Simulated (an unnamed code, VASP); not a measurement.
# HfO2 in VASP and in the unnamed code

```
CELL_PARAMETERS angstrom
5.05980 0.00000 0.00000
0.00000 10.01720 0.00000
0.00000 0.00000 5.12305
ATOMIC_POSITIONS crystal
Hf 0.74482 0.88439 0.96580
Hf 0.24482 0.61561 0.03420
Hf 0.25518 0.38439 0.53420
Hf 0.75518 0.11561 0.46580
Hf 0.25518 0.11561 0.03420
Hf 0.75518 0.38439 0.96580
Hf 0.74482 0.61561 0.46580
Hf 0.24482 0.88439 0.53420
O 0.86980 0.79153 0.62130
O 0.36980 0.70847 0.37870
O 0.13020 0.29153 0.87870
O 0.63020 0.20847 0.12130
O 0.13020 0.20847 0.37870
O 0.63020 0.29153 0.62130
O 0.86980 0.70847 0.12130
O 0.36980 0.79153 0.87870
O 0.50272 0.97642 0.26136
O 0.00272 0.52358 0.73864
O 0.49728 0.47642 0.23864
O 0.99728 0.02358 0.76136
O 0.49728 0.02358 0.73864
O 0.99728 0.47642 0.26136
O 0.50272 0.52358 0.76136
O 0.00272 0.97642 0.23864
```

Change from the starting cell: z stretched by -2 %, ions relaxed.

Alike in both runs: functional PBE; k mesh 5 × 3 × 5; occupations fermi-dirac, width 0.02 eV; no spin polarisation.

The unnamed code relaxed the structure, and its values are those at the end. VASP's run is a single point on that final structure, the one shown.

```csv
,VASP,unnamed code
version,VASP 6.6.1,unnamed code
potentials or method,"VASP PAW PBE potentials, release 64 (Hf_pv, O)","plane-wave PAW, scalar-relativistic"
plane-wave cutoff (eV),520,420
valence electrons in the cell,176,304
```

|  | VASP | unnamed code | unnamed code less VASP |
| --- | --- | --- | --- |
| gap on the k mesh at the Fermi level (eV) | 4.33 | 4.36 | +0.029 |
| pressure (GPa) | 7.6 | 11.1 | +3.48 |
| rms of the force components (eV/Å) | 0.026 | 0.007 | -0.0196 |

The functional is the same, so the differences come from potentials, cutoffs and numerics. VASP's potentials hold 176 valence electrons a cell and the unnamed code's 304, so a difference there can come from the potentials and not from the codes. The unnamed code's warnings: stress scf threshold loose.

Neither program's run includes spin-orbit coupling.

Run times:

- unnamed code: 25 s of wall time on 4 threads of an AMD EPYC 9R45 (Zen 5), started by `dft run input.yaml --threads 4 --pin off --max-ram 8192MiB --backend cpu --events-out ev --progress --plain --runs-dir out`.

Each time is that of a single run on a shared host, so it is rough. The unnamed code's time covers its whole relaxation, of 4 steps. The unnamed code was a development build.
